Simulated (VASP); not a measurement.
A run of VASP 6.6.1:

The input INCAR:

```
ALGO = Normal
EDIFF = 1E-6
ENCUT = 520
GGA = PE
ISIF = 2
ISMEAR = 0
ISPIN = 2
LASPH = T
LCHARG = F
LMAXMIX = 4
LORBIT = 11
LREAL = F
LWAVE = F
MAGMOM = 0.125
NBANDS = 16
NELM = 150
NUPDOWN = 0.125
PREC = Accurate
SIGMA = 0.15
```

KPOINTS

```
k-points
0
Gamma
  20 20 20
```

POSCAR

```
Ti
1.0
    0.0000000000      2.0559779607      2.0559779607
    2.0559779607      0.0000000000      2.0559779607
    2.0559779607      2.0559779607      0.0000000000
Ti
1
Direct
    0.0000000000      0.0000000000      0.0000000000
```

Potentials or basis: VASP PAW PBE potentials, release 64 (Ti_sv).

Run with:

```bash
$ cat potpaw_PBE.64/Ti_sv/POTCAR > POTCAR
$ mpirun -np 1 vasp_std > vasp.out
```

Hardware: 1 thread of AMD EPYC 9R45 96-Core Processor (Zen 5) (shared host).

Q: How long does it take, and how much memory?

A: Wall time 81 s on 1 thread of AMD EPYC 9R45 96-Core Processor (Zen 5) (shared host), peak memory 0.2 GiB. Counts: scf iterations 13, k points 256.
